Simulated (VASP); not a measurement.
# Co (Fm-3m) in VASP: notebook

Co is run at these levels: PBE; tasks: single point, relaxation of cell and atoms.

Program: VASP 6.6.1. These are calculated values, not measurements. Logs are shortened: lines on timing, memory, paths and dates and some standing lists are left out, and cuts for length are marked.

### Step 1. The cell of the first run

The structure is cubic, space group Fm-3m (No. 225). The conventional cell has a = 3.533 Å, b = 3.533 Å, c = 3.533 Å, α = 90.00°, β = 90.00°, γ = 90.00°. Co (site symmetry m-3m) has 12 Co at 2.50 Å within 3.3 Å.

### Step 2. Single point, PBE, collinear spin, ferromagnetic start

INCAR

```
SYSTEM = Co
ALGO = Normal ; EDIFF = 1E-7
ENCUT = 520 ; GGA = PE
ISIF = 2 ; ISMEAR = 0
ISPIN = 2 ; LASPH = .True.
LCHARG = .False. ; LMAXMIX = 4
LORBIT = 11 ; LREAL = .False.
LWAVE = .False. ; MAGMOM = 3
NBANDS = 14 ; NELM = 150
PREC = Accurate ; SIGMA = 0.1
```

KPOINTS

```
k-points
0
Gamma
  8 8 8
  0 0 0
```

POSCAR

```
Co
1.0
    0.0000000000      1.7667297292      1.7667297292
    1.7667297292      0.0000000000      1.7667297292
    1.7667297292      1.7667297292      0.0000000000
Co
1
Direct
    0.0000000000      0.0000000000      0.0000000000
```

Potentials or basis: VASP PAW PBE potentials, release 64 (Co).

Command:

```bash
$ cat potpaw_PBE.64/Co/POTCAR > POTCAR
$ mpirun -np 1 vasp_std > vasp.out
```

OUTCAR:

```text
SYSTEM = Co
   EDIFF = 1E-7
   ENCUT = 520
   GGA = PE
   ISIF = 2
   ISMEAR = 0
   ISPIN = 2
   LASPH = .True.
   LORBIT = 11
   LREAL = .False.
   NELM = 150
   PREC = Accurate

 ion  position               nearest neighbor table
   1  0.000  0.000  0.000-

  LATTYP: Found a face centered cubic cell.
 ALAT       =     3.5334594584

  Lattice vectors:

 A1 = (   0.0000000000,   1.7667297292,   1.7667297292)
 A2 = (   1.7667297292,   0.0000000000,   1.7667297292)
 A3 = (   1.7667297292,   1.7667297292,   0.0000000000)

Analysis of symmetry for initial positions (statically):
=====================================================================
 Subroutine PRICEL returns:
 Original cell was already a primitive cell.

 Routine SETGRP: Setting up the symmetry group for a
 face centered cubic supercell.

 Subroutine GETGRP returns: Found 48 space group operations
 (whereof 48 operations were pure point group operations)
 out of a pool of 48 trial point group operations.

The static configuration has the point symmetry O_h .

Analysis of symmetry for dynamics (positions and initial velocities):
=====================================================================
 Subroutine PRICEL returns:
 Original cell was already a primitive cell.

 Routine SETGRP: Setting up the symmetry group for a
 face centered cubic supercell.

 Subroutine GETGRP returns: Found 48 space group operations
 (whereof 48 operations were pure point group operations)
 out of a pool of 48 trial point group operations.

The dynamic configuration has the point symmetry O_h .

Analysis of structural, dynamic, and magnetic symmetry:
=====================================================================
 Subroutine PRICEL returns:
 Original cell was already a primitive cell.

 Routine SETGRP: Setting up the symmetry group for a
 face centered cubic supercell.

 Subroutine GETGRP returns: Found 48 space group operations
 (whereof 48 operations were pure point group operations)
 out of a pool of 48 trial point group operations.

The overall configuration has the point symmetry O_h .

 Subroutine INISYM returns: Found 48 space group operations
 (whereof 48 operations are pure point group operations),
 and found     1 'primitive' translations

----------------------------------------------------------------------------------------

                                     Primitive cell

  volume of cell :      11.0291

  direct lattice vectors                    reciprocal lattice vectors
     0.000000000  1.766729729  1.766729729    -0.283008766  0.283008766  0.283008766
[... 116 lines left out ...]
 Gauss-broadening in eV      SIGMA  =   0.10
  energy-cutoff  :      520.00
  volume of cell :       11.03
 maximum number of plane-waves:       307
   NGX =  9   NGY =  9   NGZ =  9

 number of electron       9.0000000 magnetization       1.6991835

 Free energy of the ion-electron system (eV)
  ---------------------------------------------------
  ext. energy  EPLUGINS =         0.00000000
  ---------------------------------------------------
  free energy    TOTEN  =        -7.02694720 eV

  energy without entropy =       -7.02015183  energy(sigma->0) =       -7.02354951

 E-fermi :  10.1017     XC(G=0): -13.3100

 val. band max:       10.0550375120   @ k =   0.5000   0.2500   0.0000
 cond. band min:      10.1146314204   @ k =  -0.1250   0.1250   0.0000
 fundamental gap:      0.0595939084
 Fermi energy:        10.1016576084

 spin component 1

 k-point     1 :       0.0000    0.0000    0.0000
  band No.  band energies     occupation
      1       1.1911      1.00000
      2       7.4064      1.00000
      3       7.4064      1.00000
      4       7.4064      1.00000
      5       8.3716      1.00000
      6       8.3716      1.00000
      7      33.0173      0.00000
      8      37.2241      0.00000
      9      37.2241      0.00000
     10      37.2241      0.00000
     11      40.3623      0.00000
     12      40.3623      0.00000
     13      40.3623      0.00000
     14      42.9651      0.00000
[... 379 lines left out ...]
      3       7.3722      1.00000
      4       7.8849      1.00000
      5       9.2230      1.00000
      6      13.4904      0.00000
      7      16.4580      0.00000
      8      25.9665      0.00000
      9      27.0792      0.00000
     10      35.4662      0.00000
     11      39.5768      0.00000
     12      46.1632      0.00000
     13      46.5499      0.00000
     14      49.3172      0.00000

 [... further k-points ...]

 spin component 2

 k-point     1 :       0.0000    0.0000    0.0000
  band No.  band energies     occupation
      1       1.2296      1.00000
      2       9.0033      1.00000
      3       9.0033      1.00000
      4       9.0033      1.00000
      5      10.4696      0.00000
      6      10.4696      0.00000
      7      32.7132      0.00000
      8      37.4220      0.00000
      9      37.4220      0.00000
     10      37.4220      0.00000
     11      40.6816      0.00000
     12      40.6816      0.00000
     13      40.6816      0.00000
     14      42.6091      0.00000
[... 379 lines left out ...]
      3       8.6392      1.00000
      4       9.7602      1.00000
      5      11.1251      0.00000
      6      14.3488      0.00000
      7      17.3208      0.00000
      8      26.3148      0.00000
      9      27.5023      0.00000
     10      35.5690      0.00000
     11      39.8286      0.00000
     12      46.6280      0.00000
     13      49.4655      0.00000
     14      49.6011      0.00000

 [... further k-points ...]
[... 5 lines left out ...]
  --------------------------------------------------------------------------------------
  -------------------------------------------------------------------------------------
  Total       -0.1475346     -0.1475346     -0.1475346      0.0000000     -0.0000000     -0.0000000
  in kB      -21.4320654    -21.4320654    -21.4320654      0.0000000     -0.0000000     -0.0000000
  external PRESSURE =     -21.4320654 kB  Pullay stress =       0.0000000 kB

 VOLUME and BASIS-vectors are now :
 -----------------------------------------------------------------------------
  energy-cutoff  :      520.00
  volume of cell :       11.03
      direct lattice vectors                 reciprocal lattice vectors
     0.000000000  1.766729729  1.766729729    -0.283008766  0.283008766  0.283008766
     1.766729729  0.000000000  1.766729729     0.283008766 -0.283008766  0.283008766
     1.766729729  1.766729729  0.000000000     0.283008766  0.283008766 -0.283008766

 POSITION                                       TOTAL-FORCE (eV/Angst)
 -----------------------------------------------------------------------------------
      0.00000      0.00000      0.00000        -0.000000     -0.000000     -0.000000
 -----------------------------------------------------------------------------------
    total drift:                                0.000000     -0.000000      0.000000

  FREE ENERGIE OF THE ION-ELECTRON SYSTEM (eV)
  ---------------------------------------------------
  free  energy   TOTEN  =        -7.0269472034 eV

  energy  without entropy=       -7.0201518250  energy(sigma->0) =       -7.02354951

 total charge

# of ion       s       p       d       tot
------------------------------------------
    1        0.484   0.515   7.240   8.238

 magnetization (x)

# of ion       s       p       d       tot
------------------------------------------
    1       -0.009  -0.044   1.770   1.716
```

OSZICAR:

```text
N       E                     dE             d eps       ncg     rms          rms(c)
DAV:   1     0.279625616166E+02    0.27963E+02   -0.41130E+03  1672   0.840E+02
DAV:   2    -0.663633681059E+01   -0.34599E+02   -0.31929E+02  1816   0.146E+02
DAV:   3    -0.780536853239E+01   -0.11690E+01   -0.11647E+01  2008   0.286E+01
DAV:   4    -0.781332571795E+01   -0.79572E-02   -0.79556E-02  2022   0.218E+00
DAV:   5    -0.781344610712E+01   -0.12039E-03   -0.12039E-03  2136   0.243E-01    0.112E+01
DAV:   6    -0.723223436898E+01    0.58121E+00   -0.11831E+01  2220   0.394E+01    0.492E+00
DAV:   7    -0.704650976574E+01    0.18572E+00   -0.14334E+00  1970   0.126E+01    0.261E+00
DAV:   8    -0.703424792296E+01    0.12262E-01   -0.13403E-02  2154   0.901E-01    0.119E+00
DAV:   9    -0.702742041146E+01    0.68275E-02   -0.82234E-03  2536   0.673E-01    0.241E-01
DAV:  10    -0.702693292341E+01    0.48749E-03   -0.37460E-04  2304   0.139E-01    0.495E-02
DAV:  11    -0.702694815479E+01   -0.15231E-04   -0.11834E-05  2086   0.371E-02    0.430E-02
DAV:  12    -0.702694714460E+01    0.10102E-05   -0.11404E-06  2008   0.111E-02    0.694E-03
DAV:  13    -0.702694720343E+01   -0.58827E-07   -0.70529E-07  1846   0.554E-03
   1 F= -.70269472E+01 E0= -.70235495E+01  d E =-.679538E-02  mag=     1.6992
```

stdout:

```text
POSCAR found type information on POSCAR Co
 POSCAR found :  1 types and       1 ions
 scaLAPACK will be used
 LDA part: xc-table for (Slater+PW92), standard interpolation
 POSCAR, INCAR and KPOINTS ok, starting setup
 FFT: planning ... GRIDC
 FFT: planning ... GRID_SOFT
 FFT: planning ... GRID
 WAVECAR not read
 entering main loop
```

Wall time 9 s (1 thread of Intel Xeon Platinum 8375C at 2.90GHz (Ice Lake), shared host); peak memory 0.13 GiB.

What came out:

* Free energy: -7.0269 eV
* Pressure: -2.1 GPa
* Net moment: 1.70 μB per cell
* Site moments: Co +1.72 μB
* Valence electrons inside the program's atomic spheres: Co 8.24

Caveat: the k points lie up to 0.38 Å⁻¹ apart.

### Step 3. Single point, PBE, collinear spin, ferromagnetic start

This run uses another cell than the first one, of 10.91 Å³/atom, 0.989 times its volume.

INCAR

```
PREC = Accurate
ENCUT = 520
EDIFF = 1E-7
ISMEAR = 0
SIGMA = 0.1
LREAL = F
LASPH = T
NELM = 150
ALGO = Normal
ISIF = 2
LWAVE = F
LCHARG = T
ISPIN = 2
MAGMOM = 1.94
LORBIT = 11
LMAXMIX = 4
GGA = PE
LELF = T
LVHAR = T
NBANDS = 14
```

KPOINTS

```
Automatic mesh
0
Gamma
  20 20 20
```

POSCAR

```
Co
1.0
    0.0000000000      1.7600803196      1.7600803196
    1.7600803196      0.0000000000      1.7600803196
    1.7600803196      1.7600803196      0.0000000000
Co
1
Direct
    0.0000000000      0.0000000000      0.0000000000
```

Potentials or basis: VASP PAW PBE potentials, release 64 (Co).

Command:

```bash
$ cat potpaw_PBE.64/Co/POTCAR > POTCAR
$ mpirun -np 1 vasp_std > vasp.out
```

OUTCAR:

```text
PREC = Accurate
   ENCUT = 520
   EDIFF = 1E-7
   ISMEAR = 0
   LREAL = F
   LASPH = T
   NELM = 150
   ISIF = 2
   ISPIN = 2
   LORBIT = 11
   GGA = PE

 ion  position               nearest neighbor table
   1  0.000  0.000  0.000-

  LATTYP: Found a face centered cubic cell.
 ALAT       =     3.5201606392

  Lattice vectors:

 A1 = (   0.0000000000,   1.7600803196,   1.7600803196)
 A2 = (   1.7600803196,   0.0000000000,   1.7600803196)
 A3 = (   1.7600803196,   1.7600803196,   0.0000000000)

Analysis of symmetry for initial positions (statically):
=====================================================================
 Subroutine PRICEL returns:
 Original cell was already a primitive cell.

 Routine SETGRP: Setting up the symmetry group for a
 face centered cubic supercell.

 Subroutine GETGRP returns: Found 48 space group operations
 (whereof 48 operations were pure point group operations)
 out of a pool of 48 trial point group operations.

The static configuration has the point symmetry O_h .

Analysis of symmetry for dynamics (positions and initial velocities):
=====================================================================
 Subroutine PRICEL returns:
[... 598 lines left out ...]
      7      32.9589      0.00000
      8      37.7415      0.00000
      9      37.7415      0.00000
     10      37.7415      0.00000
     11      41.0676      0.00000
     12      41.0676      0.00000
     13      41.0676      0.00000
     14      42.9685      0.00000
[... 379 lines left out ...]
      3       9.2183      1.00000
      4       9.2904      1.00000
      5      10.9930      0.00000
      6      11.3396      0.00000
      7      20.3917      0.00000
      8      31.5499      0.00000
      9      34.3973      0.00000
     10      36.7267      0.00000
     11      38.2762      0.00000
     12      40.0191      0.00000
     13      44.4185      0.00000
     14      50.1633      0.00000

 [... further k-points ...]
[... 5 lines left out ...]
  --------------------------------------------------------------------------------------
  -------------------------------------------------------------------------------------
  Total       -0.0480034     -0.0480034     -0.0480034      0.0000000      0.0000000     -0.0000000
  in kB       -7.0526886     -7.0526886     -7.0526886      0.0000000      0.0000000     -0.0000000
  external PRESSURE =      -7.0526886 kB  Pullay stress =       0.0000000 kB

 VOLUME and BASIS-vectors are now :
 -----------------------------------------------------------------------------
  energy-cutoff  :      520.00
  volume of cell :       10.91
      direct lattice vectors                 reciprocal lattice vectors
     0.000000000  1.760080320  1.760080320    -0.284077945  0.284077945  0.284077945
     1.760080320  0.000000000  1.760080320     0.284077945 -0.284077945  0.284077945
     1.760080320  1.760080320  0.000000000     0.284077945  0.284077945 -0.284077945

 POSITION                                       TOTAL-FORCE (eV/Angst)
 -----------------------------------------------------------------------------------
      0.00000      0.00000      0.00000        -0.000000      0.000000      0.000000
 -----------------------------------------------------------------------------------
    total drift:                                0.000000      0.000000      0.000000

  FREE ENERGIE OF THE ION-ELECTRON SYSTEM (eV)
  ---------------------------------------------------
  free  energy   TOTEN  =        -7.0224019849 eV

  energy  without entropy=       -7.0164279595  energy(sigma->0) =       -7.01941497

 total charge

# of ion       s       p       d       tot
------------------------------------------
    1        0.488   0.519   7.255   8.262

 magnetization (x)

# of ion       s       p       d       tot
------------------------------------------
    1       -0.013  -0.049   1.715   1.654
```

OSZICAR:

```text
N       E                     dE             d eps       ncg     rms          rms(c)
DAV:   1     0.284303487422E+02    0.28430E+02   -0.37858E+03 14792   0.761E+02
DAV:   2    -0.683365418771E+01   -0.35264E+02   -0.32916E+02 15872   0.149E+02
DAV:   3    -0.804342399848E+01   -0.12098E+01   -0.12020E+01 17798   0.289E+01
DAV:   4    -0.805146292448E+01   -0.80389E-02   -0.80370E-02 17906   0.221E+00
DAV:   5    -0.805157436763E+01   -0.11144E-03   -0.11144E-03 18804   0.240E-01    0.104E+01
DAV:   6    -0.722899088155E+01    0.82258E+00   -0.12596E+01 19802   0.395E+01    0.473E+00
DAV:   7    -0.704030544081E+01    0.18869E+00   -0.14570E+00 17370   0.124E+01    0.259E+00
DAV:   8    -0.702946871091E+01    0.10837E-01   -0.12646E-02 18900   0.772E-01    0.126E+00
DAV:   9    -0.702262862759E+01    0.68401E-02   -0.71317E-03 21824   0.591E-01    0.285E-01
DAV:  10    -0.702236098222E+01    0.26765E-03   -0.11310E-03 21020   0.222E-01    0.103E-01
DAV:  11    -0.702239944610E+01   -0.38464E-04   -0.21171E-05 16870   0.382E-02    0.437E-02
DAV:  12    -0.702240131223E+01   -0.18661E-05   -0.20847E-06 19544   0.131E-02    0.169E-02
DAV:  13    -0.702240169964E+01   -0.38741E-06   -0.16773E-06 18336   0.805E-03    0.336E-03
DAV:  14    -0.702240198619E+01   -0.28655E-06   -0.32643E-08 12768   0.148E-03    0.399E-04
DAV:  15    -0.702240198493E+01    0.12589E-08   -0.46376E-09  8416   0.650E-04
   1 F= -.70224020E+01 E0= -.70194150E+01  d E =-.597403E-02  mag=     1.6358
```

Wall time 73 s (1 thread of Intel Xeon Platinum 8375C at 2.90GHz (Ice Lake), shared host); peak memory 0.18 GiB.

Results:

```
Free energy                                           : -7.0224 eV
Pressure                                              : -0.7 GPa
Net moment                                            : 1.64 μB per cell
Site moments                                          : Co +1.65 μB
Valence electrons inside the program's atomic spheres : Co 8.26
```

### Step 4. Relaxation of cell and atoms, PBE, collinear spin, ferromagnetic start

INCAR

```
SYSTEM = Co
PREC = Accurate
ENCUT = 600
EDIFF = 1E-6
ISMEAR = 0
SIGMA = 0.1
LREAL = .False.
LASPH = .True.
NELM = 150
ALGO = Fast
ISIF = 3
LWAVE = .False.
LCHARG = .False.
ISPIN = 2
MAGMOM = 1.94
LORBIT = 11
LMAXMIX = 4
GGA = PE
IBRION = 2
NSW = 80
EDIFFG = -0.01
```

KPOINTS

```
Automatic mesh
0
Gamma
  20 20 20
  0 0 0
```

POSCAR

```
Co
1.0
    0.0000000000      1.7667297292      1.7667297292
    1.7667297292      0.0000000000      1.7667297292
    1.7667297292      1.7667297292      0.0000000000
Co
1
Direct
    0.0000000000      0.0000000000      0.0000000000
```

Command:

```bash
$ cat potpaw_PBE.64/Co/POTCAR > POTCAR
$ mpirun -np 1 vasp_std > vasp.out
```

Wall time 93 s (1 thread of Intel Xeon Platinum 8375C at 2.90GHz (Ice Lake), shared host); peak memory 0.18 GiB.

Results (log left out):

- Free energy: -7.0223 eV
- Relaxed volume: 10.87 Å³/atom
- Relaxed cell: a = 2.486 Å, b = 2.486 Å, c = 2.486 Å, α = 60.00°, β = 60.00°, γ = 60.00°
- Space group after relaxing (to 0.05 Å): Fm-3m (No. 225)
- Energy gained by relaxing: 1.6 meV/atom
- Ionic steps: 3
- Pressure after relaxing: 0.0 GPa
- Net moment: 1.63 μB per cell
- Site moments: Co +1.65 μB
- Valence electrons inside the program's atomic spheres: Co 8.27

Step by step:
| step | energy change (eV) | largest force (eV/Å) | pressure (GPa) | volume (Å³) |
| --- | --- | --- | --- | --- |
| 1 | 0.0000 | 0.0000 | -3.15 | 11.03 |
| 2 | 0.0004 | 0.0000 | 3.55 | 10.69 |
| 3 | -0.0016 | 0.0000 | 0.00 | 10.87 |

Final structure:
```
CELL_PARAMETERS angstrom
0.00000 1.75802 1.75802
1.75802 0.00000 1.75802
1.75802 1.75802 0.00000
ATOMIC_POSITIONS crystal
Co 0.00000 0.00000 0.00000
```

Levels at points of the mesh, in eV from the Fermi level:
Spin up:
| k point | band 2 | band 3 | band 4 | band 5 | band 6 | band 7 | band 8 | band 9 |
| --- | --- | --- | --- | --- | --- | --- | --- | --- |
| (0.00, 0.00, 0.00) | -2.72 | -2.72 | -2.72 | -1.68 | -1.68 | 23.02 | 27.36 | 27.36 |
| (0.50, 0.00, 0.00) | -2.85 | -2.85 | -0.78 | -0.78 | -0.29 | 6.11 | 21.59 | 24.87 |
| (0.50, 0.50, 0.00) | -4.65 | -0.90 | -0.52 | -0.52 | 2.51 | 9.55 | 14.87 | 14.87 |
Spin down:
| k point | band 1 | band 2 | band 3 | band 4 | band 5 | band 6 | band 7 | band 8 | band 9 |
| --- | --- | --- | --- | --- | --- | --- | --- | --- | --- |
| (0.00, 0.00, 0.00) | -8.99 | -1.15 | -1.15 | -1.15 | 0.31 | 0.31 | 22.71 | 27.51 | 27.51 |
| (0.50, 0.00, 0.00) | -4.30 | -1.16 | -1.16 | -0.34 | 1.12 | 1.12 | 7.11 | 21.29 | 25.18 |
| (0.50, 0.50, 0.00) | -4.10 | -3.40 | 1.18 | 1.29 | 1.29 | 2.52 | 10.46 | 15.04 | 15.04 |

### Step 5. The runs side by side

| task | cell | k mesh | cutoff (eV) | gap on the mesh (eV) | pressure (GPa) | moment (μB) |
| --- | --- | --- | --- | --- | --- | --- |
| single point | a = 2.499 Å, angles 60.0°, 1 atom | 8 × 8 × 8 | 520 | none | -2.1 | 1.70 |
| single point | a = 2.489 Å, angles 60.0°, 1 atom | 20 × 20 × 20 | 520 | none | -0.7 | 1.64 |
| relaxation of cell and atoms | relaxed from a = 2.499 Å, angles 60.0°, 1 atom | 20 × 20 × 20 | 600 | none | 0.0 | 1.63 |

Alike in all rows: level PBE; potentials or basis VASP PAW PBE potentials, release 64 (Co); spin collinear, ferromagnetic start; smearing gaussian 0.1 eV.

Caveats: some runs use coarse meshes.

Absolute energies hang on the potentials; compare differences alone.
